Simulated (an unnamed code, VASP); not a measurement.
# One calculation of Ba, two programs

Contents of INCAR:

```
SYSTEM = Ba
ALGO = Normal ; EDIFF = 1E-6
ENCUT = 520 ; GGA = PS
ISIF = 2 ; ISMEAR = -1
LASPH = .True. ; LCHARG = .True.
LELF = .True. ; LREAL = .False.
LVHAR = .True. ; LWAVE = .False.
NBANDS = 22 ; NELM = 80
PREC = Accurate ; SIGMA = 0.1
```

Contents of KPOINTS:

```
k-points
0
Gamma
  7 7 10
  0 0 0
```

POSCAR

```
Ba
1.0
    6.7971466925      0.0000000000      0.0000000000
   -3.3985733462      5.8865017090      0.0000000000
    0.0000000000      0.0000000000      4.0457212534
Ba
3
Direct
    0.0000000000      0.0000000000      1.0000000000
    0.3333333333      0.6666666667      0.5000000000
    0.6666666667      0.3333333333      0.5000000000
```

Input for the unnamed code:

```yaml
crystal:
  lattice:
    - [6.7971466925, 0.0, 0.0]
    - [-3.3985733462, 5.886501709, 0.0]
    - [0.0, 0.0, 4.0457212534]
  atoms:
    - { symbol: Ba, position: [0.0, 0.0, 1.0] }
    - { symbol: Ba, position: [0.3333333333, 0.6666666667, 0.5] }
    - { symbol: Ba, position: [0.6666666667, 0.3333333333, 0.5] }
hamiltonian:
  xc: pbesol
  pseudopotentials:
    kind: paw
    paw:
      Ba: "pseudopotentials/Ba.paw"
basis:
  ecutwfc: 420
  fft_grid_basis: typed
kpoints:
  mp_grid: { grid: [7, 7, 10], shift: [0, 0, 0] }
magnetization:
  spin_polarized: false
scf:
  occupations: { method: fermi_dirac, width: 0.1 }
output:
  stress: true
  write_density: true
  write_potential: true
  elf: true
  volumetric_format: npy
```

Alike in both runs: task single point; functional PBEsol; k mesh 7 × 7 × 10; occupations fermi-dirac, width 0.1 eV; no spin polarisation.

|  | VASP | unnamed code |
| --- | --- | --- |
| version | VASP 6.6.1 | unnamed code |
| potentials or method | VASP PAW PBE potentials, release 64 (Ba_sv) | plane waves (420 eV) with PAW, scalar-relativistic |
| plane-wave cutoff (eV) | 520 | 420 |
| valence electrons in the cell | 30 | 30 |

The unnamed code gave:

- pressure (GPa): 0.8

**Question.** Which values does VASP return?

**Answer.** Pressure (GPa): 0.9.

VASP's potentials were made for PBE, not for PBEsol, and the unnamed code warns of the same on its side.

Neither program's run includes spin-orbit coupling.
